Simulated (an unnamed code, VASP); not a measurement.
**InGa3P4: VASP beside the unnamed code**

INCAR

```
PREC     = Accurate       # precision mode
ENCUT    = 600            # plane-wave cutoff, eV
EDIFF    = 1E-7           # SCF threshold, eV
ISMEAR   = 0              # smearing method
SIGMA    = 0.1            # smearing width, eV
LREAL    = False          # projectors in reciprocal space
LASPH    = True           # aspherical terms in the spheres
NELM     = 100            # most SCF steps
ALGO     = Normal         # electronic algorithm
ISIF     = 3              # what is computed and relaxed
LWAVE    = False          # write WAVECAR
LCHARG   = False          # write CHGCAR
GGA      = PE             # functional
IBRION   = 2              # ionic algorithm
NSW      = 90             # ionic steps
EDIFFG   = -0.04          # ionic threshold
```

Contents of KPOINTS:

```
regular mesh
0
Gamma
  4 4 4
```

POSCAR

```
InGa3P4
1.0
   -2.7216852300      2.7216852300      5.4433704600
    2.7216852300     -2.7216852300      5.4433704600
    2.7216852300      2.7216852300     -5.4433704600
In Ga P
1 3 4
Direct
    0.0000000000      0.0000000000      0.0000000000
    0.7500000000      0.2500000000      0.5000000000
    0.2500000000      0.7500000000      0.5000000000
    0.5000000000      0.5000000000      0.0000000000
    0.5000000000      0.0000000000      0.5000000000
    0.0000000000      0.5000000000      0.5000000000
    0.2500000000      0.2500000000      0.0000000000
    0.7500000000      0.7500000000      0.0000000000
```

Input for the unnamed code:

```yaml
crystal:
  lattice:
    - [-2.72168523, 2.72168523, 5.44337046]
    - [2.72168523, -2.72168523, 5.44337046]
    - [2.72168523, 2.72168523, -5.44337046]
  atoms:
    - { symbol: In, position: [0.0, 0.0, 0.0] }
    - { symbol: Ga, position: [0.75, 0.25, 0.5] }
    - { symbol: Ga, position: [0.25, 0.75, 0.5] }
    - { symbol: Ga, position: [0.5, 0.5, 0.0] }
    - { symbol: P, position: [0.5, 0.0, 0.5] }
    - { symbol: P, position: [0.0, 0.5, 0.5] }
    - { symbol: P, position: [0.25, 0.25, 0.0] }
    - { symbol: P, position: [0.75, 0.75, 0.0] }
basis:
  ecutwfc: 420
kpoints:
  mp_grid: { grid: [4, 4, 4] }
hamiltonian:
  xc: pbe
scf:
  occupations: { method: gaussian, width: 0.1 }
  lower_state_search: "off"
output:
  forces: true
  stress: true
  eigenvalues: true
relax:
  adjacent_minimum: "off"
  f_tol: 0.04
  max_steps: 70
  cell: { stress_tol: 0.4 }
```

Alike in both runs: task relaxation of cell and atoms; functional PBE; k mesh 4 × 4 × 4; occupations gaussian, width 0.1 eV; no spin polarisation.

|  | VASP | unnamed code |
| --- | --- | --- |
| version | VASP 6.6.1 | unnamed code |
| potentials or method | VASP PAW PBE potentials, release 64 (In_d, Ga_d, P) | scalar-relativistic, plane waves, PAW |
| plane-wave cutoff (eV) | 600 | 420 |
| valence electrons in the cell | 72 | 72 |

```tsv
	VASP	unnamed code	unnamed code less VASP
gap on the k mesh at the Fermi level, each at its own relaxed structure (eV)	none	none	-
relaxed volume (Å³/atom)	18.34	18.32	-0.025
relaxed length of the cell vector where the two differ most in proportion (Å)	6.512	6.493	-0.0192
```

A gap of «none» marks a metal or a gap that the smearing closes.

The k mesh is coarse, so the values compare programs but aren't converged.

Cost of the runs:

- unnamed code: 99 s of wall time on 1 thread of an Intel Xeon at 2.5 GHz (Skylake/Cascade Lake), started by `dft run input.yaml --threads 1 --pin off --max-ram 2560MiB --backend cpu --events-out ev --progress --plain --runs-dir out`.

Each time is that of a single run on a host shared with other jobs, which can slow it. The unnamed code's time covers its whole relaxation, of 8 steps. The unnamed code was a development build. These times show the scale of the cost.
